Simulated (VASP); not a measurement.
# Ti2C (R-3m) in VASP: further runs

Ti2C is run at these levels: PBEsol; tasks: single point.

Program: VASP 6.6.1. These are calculated values, not measurements. Logs are shortened: lines on timing, memory, paths and dates and some standing lists are left out, and cuts for length are marked.

**1. The cell of the first run**

Symmetry: R-3m, No. 166, trigonal system. Conventional cell: a = 5.954 Å, b = 5.954 Å, c = 14.907 Å, α = 90.00°, β = 90.00°, γ = 120.00°. Within 3.2 Å of Ti (site symmetry m) lie 3 C at 2.08 Å and 12 Ti at 2.86 to 3.15 Å. Ti (site symmetry 3m) has 3 C at 2.07 Å within 2.7 Å. C (site symmetry 2/m) has 6 Ti at 2.07 to 2.08 Å within 2.7 Å. C (site symmetry -3m) has 6 Ti at 2.08 Å within 2.8 Å.

**2. Single point, PBEsol (biaxial strain in the a-b plane: -1.5 %, then relaxed in part)**

Contents of INCAR:

```
SYSTEM = Ti2C
PREC = Accurate
ENCUT = 520
EDIFF = 1E-7
ISMEAR = 0
SIGMA = 0.1
LREAL = .False.
LASPH = .True.
NELM = 100
ALGO = Normal
ISIF = 2
LWAVE = .False.
LCHARG = .False.
GGA = PS
NBANDS = 68
```

Contents of KPOINTS:

```
Automatic mesh
0
Gamma
  8 8 8
  0 0 0
```

Contents of POSCAR:

```
Ti2C
1.0
    0.0000000000      4.2104513302      4.2104513302
    4.2104513302      0.0000000000      4.2104513302
    4.2723291423      4.2723291423     -0.0618778121
Ti C
8 4
Direct
    0.8602046141      0.3798355485      0.3801242889
    0.3798355485      0.3798355485      0.3801242889
    0.3809434887      0.3809434887      0.8571695339
    0.8701644515      0.3897953859      0.8698757111
    0.8701644515      0.8701644515      0.8698757111
    0.3897953859      0.8701644515      0.8698757111
    0.8690565113      0.8690565113      0.3928304661
    0.3798355485      0.8602046141      0.3801242889
    0.6250000000      0.6250000000      0.6250000000
    0.1250000000      0.6250000000      0.6250000000
    0.6250000000      0.6250000000      0.1250000000
    0.6250000000      0.1250000000      0.6250000000
```

Potentials or basis: VASP PAW PBE potentials, release 64 (Ti_sv, C).

Run with:

```
$ cat potpaw_PBE.64/Ti_sv/POTCAR potpaw_PBE.64/C/POTCAR > POTCAR
$ mpirun -np 1 vasp_std > vasp.out
```

OUTCAR:

```text
SYSTEM = Ti2C
   PREC = Accurate
   ENCUT = 520
   EDIFF = 1E-7
   ISMEAR = 0
   LREAL = .False.
   LASPH = .True.
   NELM = 100
   ISIF = 2
   GGA = PS

 ion  position               nearest neighbor table
   1  0.860  0.380  0.380-  12 2.08   9 2.08  11 2.08   8 2.86   2 2.86   3 2.89
   2  0.380  0.380  0.380-  10 2.08  12 2.08  11 2.08   8 2.86   1 2.86   3 2.89
   3  0.381  0.381  0.857-  10 2.07  12 2.07   9 2.07   1 2.89   2 2.89   8 2.89
   4  0.870  0.390  0.870-  10 2.08   9 2.08  11 2.08   6 2.86   5 2.86   7 2.89
   5  0.870  0.870  0.870-  10 2.08  12 2.08  11 2.08   6 2.86   4 2.86   7 2.89
   6  0.390  0.870  0.870-  12 2.08   9 2.08  11 2.08   5 2.86   4 2.86   7 2.89
   7  0.869  0.869  0.393-  10 2.07  12 2.07   9 2.07   4 2.89   5 2.89   6 2.89
   8  0.380  0.860  0.380-  10 2.08   9 2.08  11 2.08   2 2.86   1 2.86   3 2.89
   9  0.625  0.625  0.625-   3 2.07   7 2.07   4 2.08   6 2.08   1 2.08   8 2.08
  10  0.125  0.625  0.625-   3 2.07   7 2.07   4 2.08   8 2.08   2 2.08   5 2.08
  11  0.625  0.625  0.125-   1 2.08   4 2.08   6 2.08   8 2.08   2 2.08   5 2.08
  12  0.625  0.125  0.625-   3 2.07   7 2.07   6 2.08   1 2.08   2 2.08   5 2.08

  LATTYP: Found a trigonal (rhomboedric) cell.
 ALAT       =     6.0423026624
 COS(alpha) =     0.5144294351

  Lattice vectors:

 A1 = (   4.2723291423,   0.0618778121,  -4.2723291423)
 A2 = (   0.0618778121,   4.2723291423,  -4.2723291423)
 A3 = (   4.2723291423,   4.2723291423,  -0.0618778121)

Analysis of symmetry for initial positions (statically):
=====================================================================
 Subroutine PRICEL returns:
 Original cell was already a primitive cell.

 Routine SETGRP: Setting up the symmetry group for a
 trigonal (rhombohedral) supercell.

 Subroutine GETGRP returns: Found 12 space group operations
 (whereof  6 operations were pure point group operations)
 out of a pool of 12 trial point group operations.

The static configuration has the point symmetry C_3v.
 The point group associated with its full space group is D_3d.

Analysis of symmetry for dynamics (positions and initial velocities):
=====================================================================
 Subroutine PRICEL returns:
 Original cell was already a primitive cell.

 Routine SETGRP: Setting up the symmetry group for a
 trigonal (rhombohedral) supercell.

 Subroutine GETGRP returns: Found 12 space group operations
 (whereof  6 operations were pure point group operations)
 out of a pool of 12 trial point group operations.

The dynamic configuration has the point symmetry C_3v.
 The point group associated with its full space group is D_3d.

 Subroutine INISYM returns: Found 12 space group operations
 (whereof  6 operations are pure point group operations),
 and found     1 'primitive' translations

----------------------------------------------------------------------------------------

                                     Primitive cell

  volume of cell :     152.5758

  direct lattice vectors                    reciprocal lattice vectors
     0.000000000  4.210451330  4.210451330    -0.117898331  0.119605899  0.117898331
     4.210451330  0.000000000  4.210451330     0.119605899 -0.117898331  0.117898331
     4.272329142  4.272329142 -0.061877812     0.116190763  0.116190763 -0.116190763

  length of vectors
     5.954477375  5.954477375  6.042302662     0.205196501  0.205196501  0.201248306

  position of ions in fractional coordinates (direct lattice)
     0.860204614  0.379835548  0.380124289
     0.379835548  0.379835548  0.380124289
     0.380943489  0.380943489  0.857169534
     0.870164452  0.389795386  0.869875711
     0.870164452  0.870164452  0.869875711
     0.389795386  0.870164452  0.869875711
     0.869056511  0.869056511  0.392830466
     0.379835548  0.860204614  0.380124289
     0.625000000  0.625000000  0.625000000
     0.125000000  0.625000000  0.625000000
     0.625000000  0.625000000  0.125000000
     0.625000000  0.125000000  0.625000000

  ion indices of the primitive-cell ions
   primitive index   ion index
                 1           1
                 2           2
                 3           3
                 4           4
                 5           5
                 6           6
                 7           7
                 8           8
                 9           9
                10          10
                11          11
                12          12

----------------------------------------------------------------------------------------

 KPOINTS: Automatic mesh

Automatic generation of k-mesh.
 Grid dimensions read from file:
 generate k-points for:    8    8    8

 Generating k-lattice:

  Cartesian coordinates                     Fractional coordinates (reciprocal lattice)
    -0.014737291  0.014950737  0.014737291     0.125000000  0.000000000  0.000000000
     0.014950737 -0.014737291  0.014737291     0.000000000  0.125000000  0.000000000
     0.014523845  0.014523845 -0.014523845     0.000000000  0.000000000  0.125000000

  Length of vectors
     0.025649563  0.025649563  0.025156038

  Shift w.r.t. Gamma in fractional coordinates (k-lattice)
     0.000000000  0.000000000  0.000000000

 Subroutine IBZKPT returns following result:
 ===========================================

 Found     65 irreducible k-points:

 Following reciprocal coordinates:
            Coordinates               Weight
  0.000000  0.000000  0.000000      1.000000
  0.125000  0.000000  0.000000      6.000000
  0.250000  0.000000  0.000000      6.000000
  0.375000  0.000000  0.000000      6.000000
  0.500000  0.000000  0.000000      3.000000
  0.125000  0.125000 -0.000000      6.000000
[... 16 lines left out ...]
  0.250000  0.000000  0.125000      6.000000
  0.375000  0.000000  0.125000      6.000000
 [... further k-points ...]
   k-points           NKPTS =     65   k-points in BZ     NKDIM =     65   number of bands    NBANDS=     68
   number of dos      NEDOS =    301   number of ions     NIONS =     12
   total plane-waves  NPLWV = 110592
   dimension x,y,z NGX =    48 NGY =   48 NGZ =   48
   dimension x,y,z NGXF=    96 NGYF=   96 NGZF=   96
   ions per type =               8   4
   NGX,Y,Z   is equivalent  to a cutoff of  13.40, 13.40, 13.21 a.u.
   NGXF,Y,Z  is equivalent  to a cutoff of  26.80, 26.80, 26.41 a.u.
 SYSTEM =  Ti2C
   PREC   = accura    normal or accurate (medium, high low for compatibility)
   ISTART =      0    job   : 0-new  1-cont  2-samecut
   ICHARG =      2    charge: 1-file 2-atom 10-const
   ISPIN  =      1    spin polarized calculation?
   LNONCOLLINEAR =      F non collinear calculations
   LSORBIT =      F    spin-orbit coupling
   LASPH  =      T    aspherical Exc in radial PAW
   ENCUT  =  520.0 eV  38.22 Ry    6.18 a.u.  11.07 11.07 11.23*2*pi/ulx,y,z
   NELM   =    100;   NELMIN=  2; NELMDL= -5     # of ELM steps
   EDIFF  = 0.1E-06   stopping-criterion for ELM
   LREAL  =      F    real-space projection
   EDIFFG = 0.1E-05   stopping-criterion for IOM
   NSW    =      0    number of steps for IOM
   IBRION =     -1    ionic relax: 0-MD 1-quasi-New 2-CG
   NFREE  =      0    steps in history (QN), initial steepest desc. (CG)
   ISIF   =      2    stress and relaxation
   ISYM   =      2    0-nonsym 1-usesym 2-fastsym
   POTIM  = 0.5000    time-step for ionic-motion
   TEBEG  =    0.0;   TEEND  =   0.0 temperature during run
   PSTRESS=    0.0 pullay stress
   NELECT =     112.0000    total number of electrons
   NUPDOWN=      -1.0000    fix difference up-down
   EMIN   =  10.00;   EMAX   =-10.00  energy-range for DOS
   EFERMI =   0.00;   METHOD = LEGACY
   ISMEAR =     0;   SIGMA  =   0.10  broadening in eV -4-tet -1-fermi 0-gaus
   EFERMI_NEDOS =   21; number of points for ismear=-14 and -15
   IALGO  =     38    algorithm
   IMIX   =      4    mixing-type and parameters
     AMIX     =   0.40;   BMIX     =  1.00
     AMIX_MAG =   1.60;   BMIX_MAG =  1.00
  volume/ion in A,a.u.               =      12.71        85.80
  Fermi-wavevector in a.u.,A,eV,Ry     =   1.476791  2.790730 29.673091  2.180911
  Thomas-Fermi vector in A             =   2.591274
   LORBIT       =      0    0 simple, 1 ext, 2 COOP (PROOUT), +10 PAW based schemes
   GGA     = PS    functional components
   LHFCALC =     F    Hartree Fock is set to
   AEXX    =    0.0000 exact exchange contribution
   IVDW    =     0    specifies the selected vdW correction
   LEPSILON=     F    determine dielectric tensor
   LRPA    =     F    only Hartree local field effects (RPA)
 non-spin polarized calculation
 Gauss-broadening in eV      SIGMA  =   0.10
  energy-cutoff  :      520.00
  volume of cell :      152.58
 maximum number of plane-waves:      4125
 NGX is ok and might be reduce to    48

 number of electron     111.9999992 magnetization

 Free energy of the ion-electron system (eV)
  ---------------------------------------------------
  ext. energy  EPLUGINS =         0.00000000
  ---------------------------------------------------
  free energy    TOTEN  =      -113.75196940 eV

  energy without entropy =     -113.73340678  energy(sigma->0) =     -113.74268809

 E-fermi :   8.5686     XC(G=0): -12.1378

 val. band max:        8.5665954683   @ k =   0.5000   0.3750   0.0000
 cond. band min:       8.5758577201   @ k =  -0.3750  -0.3750   0.1250
 fundamental gap:      0.0092622518
 Fermi energy:         8.5686230995

 k-point     1 :       0.0000    0.0000    0.0000
  band No.  band energies     occupation
      1     -47.7995      2.00000
      2     -47.7105      2.00000
      3     -47.6960      2.00000
      4     -47.6960      2.00000
      5     -47.6943      2.00000
      6     -47.6680      2.00000
[... 60 lines left out ...]
     67      11.6401      0.00000
     68      11.6444      0.00000
[... 1631 lines left out ...]
     67      11.0627      0.00000
     68      11.1545      0.00000

 [... further k-points ...]

------------------------ aborting loop because EDIFF is reached ----------------------------------------

  FORCE on cell =-STRESS in cart. coord.  units (eV):
  Direction    XX          YY          ZZ          XY          YZ          ZX
  --------------------------------------------------------------------------------------
  -------------------------------------------------------------------------------------
  Total        3.6785723      3.6785723      3.6785723     -1.7676165      1.7676165      1.7676165
  in kB       38.6281742     38.6281742     38.6281742    -18.5614945     18.5614945     18.5614945
  external PRESSURE =      38.6281742 kB  Pullay stress =       0.0000000 kB

 VOLUME and BASIS-vectors are now :
 -----------------------------------------------------------------------------
  energy-cutoff  :      520.00
  volume of cell :      152.58
      direct lattice vectors                 reciprocal lattice vectors
     0.000000000  4.210451330  4.210451330    -0.117898331  0.119605899  0.117898331
     4.210451330  0.000000000  4.210451330     0.119605899 -0.117898331  0.117898331
     4.272329142  4.272329142 -0.061877812     0.116190763  0.116190763 -0.116190763

 POSITION                                       TOTAL-FORCE (eV/Angst)
 -----------------------------------------------------------------------------------
      3.22330      5.24587      5.19761        -0.015403      0.015271      0.015403
      3.22330      3.22330      3.17504        -0.015403     -0.015403     -0.015271
      5.26605      5.26605      3.15485         0.015369      0.015369     -0.015369
      5.35761      7.38018      5.25117        -0.015271      0.015403     -0.015403
      7.38018      7.38018      7.27374         0.015403      0.015403      0.015271
      7.38018      5.35761      5.25117         0.015403     -0.015271     -0.015403
      5.33742      5.33742      7.29393        -0.015369     -0.015369      0.015369
      5.24587      3.22330      5.19761         0.015271     -0.015403      0.015403
      5.30174      5.30174      5.22439         0.000000      0.000000     -0.000000
      5.30174      3.19651      3.11916         0.000000      0.000000     -0.000000
      3.16557      3.16557      5.25533         0.000000      0.000000     -0.000000
      3.19651      5.30174      3.11916         0.000000      0.000000     -0.000000
 -----------------------------------------------------------------------------------
    total drift:                                0.000000      0.000000      0.000000

  FREE ENERGIE OF THE ION-ELECTRON SYSTEM (eV)
  ---------------------------------------------------
  free  energy   TOTEN  =      -113.7519694046 eV

  energy  without entropy=     -113.7334067841  energy(sigma->0) =     -113.74268809
```

Run time: 12 min. Hardware: 1 thread of Intel Xeon 6975P-C (Granite Rapids), shared host; peak memory 0.62 GiB.

Results:

- Free energy: -113.7520 eV
- Pressure: 3.9 GPa
- Largest force: 0.027 eV/Å
- Band gap on the k mesh: zero (bands 56 and 57 overlap by 0.46 eV)

Forces in eV/Å, atoms in the order of the input:
```
Ti  -0.015  0.015  0.015
Ti  -0.015 -0.015 -0.015
Ti   0.015  0.015 -0.015
Ti  -0.015  0.015 -0.015
Ti   0.015  0.015  0.015
Ti   0.015 -0.015 -0.015
Ti  -0.015 -0.015  0.015
Ti   0.015 -0.015  0.015
C    0.000  0.000  0.000
C    0.000  0.000  0.000
C    0.000  0.000  0.000
C    0.000  0.000  0.000
```

Levels at points of the mesh, in eV from the Fermi level:
```csv
k point,band 53,band 54,band 55,band 56,band 57,band 58,band 59,band 60
"(0.00, 0.00, 0.00)",-0.78,-0.66,-0.66,0.31,0.60,0.80,0.80,1.26
"(0.50, 0.00, 0.00)",-0.84,-0.78,-0.69,-0.26,0.32,0.73,0.75,0.86
"(0.50, 0.50, 0.00)",-0.67,-0.67,-0.50,-0.50,0.33,0.39,0.41,0.45
"(0.00, 0.00, 0.50)",-0.84,-0.78,-0.78,-0.34,0.22,0.82,0.82,0.84
```

Caveat: the cell differs from its parent crystal (biaxial strain in the a-b plane: -1.5 %, then relaxed in part); the cell stands under pressure; the PAW data sets were made with another functional, which shifts forces and pressure a little.

(Continued in part 2 of 2.)

The gap in the log of VASP goes by the Fermi energy; the results here count the filled bands.